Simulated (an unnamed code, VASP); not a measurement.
**Ru in VASP and in the unnamed code**

INCAR

```
PREC = Accurate
ENCUT = 500
EDIFF = 1E-7
ISMEAR = 0
SIGMA = 0.1
LREAL = F
LASPH = T
NELM = 300
ALGO = All
ISIF = 3
LWAVE = F
LCHARG = F
GGA = PE
IBRION = 2
NSW = 90
EDIFFG = -0.04
GGA_COMPAT = F
NELMIN = 4
ISEARCH = 1
KPAR = 4
```

File KPOINTS:

```
Automatic mesh
0
Gamma
  6 6 6
```

Contents of POSCAR:

```
Ru
1.0
    3.2613295742      0.0000000000      0.0000000000
    0.3444821395      2.7934372110      0.0000000000
    0.7126270984      0.9306219210      3.4810298102
Ru
2
Direct
    0.8018285384      0.1728357256      0.5243750539
    0.1434115155      0.1204664152      0.8588408295
```

Input for the unnamed code:

```yaml
crystal:
  lattice:
    - [3.2613295742, 0.0, 0.0]
    - [0.3444821395, 2.793437211, 0.0]
    - [0.7126270984, 0.930621921, 3.4810298102]
  atoms:
    - { symbol: Ru, position: [0.8018285384, 0.1728357256, 0.5243750539] }
    - { symbol: Ru, position: [0.1434115155, 0.1204664152, 0.8588408295] }
basis:
  ecutwfc: 420
kpoints:
  mp_grid: { grid: [6, 6, 6] }
hamiltonian:
  xc: pbe
scf:
  occupations: { method: gaussian, width: 0.1 }
  lower_state_search: "off"
output:
  forces: true
  stress: true
  eigenvalues: true
relax:
  adjacent_minimum: "off"
  f_tol: 0.04
  max_steps: 70
  cell: { stress_tol: 0.4 }
```

Alike in both runs: task relaxation of cell and atoms; functional PBE; k mesh 6 × 6 × 6; occupations gaussian, width 0.1 eV; no spin polarisation.

|  | VASP | unnamed code |
| --- | --- | --- |
| version | VASP 6.6.1 | unnamed code |
| potentials or method | VASP PAW PBE potentials, release 64 (Ru_pv) | scalar-relativistic, plane waves, PAW |
| plane-wave cutoff (eV) | 500 | 420 |
| valence electrons in the cell | 28 | 32 |

|  | VASP | unnamed code | unnamed code less VASP |
| --- | --- | --- | --- |
| gap on the k mesh at the Fermi level, each at its own relaxed structure (eV) | none | none | - |
| relaxed volume (Å³/atom) | 13.83 | 13.88 | +0.052 |
| relaxed length of the cell vector where the two differ most in proportion (Å) | 4.644 | 4.649 | +0.0044 |

A gap of «none» marks a metal or a gap that the smearing closes. VASP's potentials hold 28 valence electrons a cell and the unnamed code's 32, so a difference there can come from the potentials and not from the codes.

The k mesh is coarse, so the values compare programs but aren't converged.
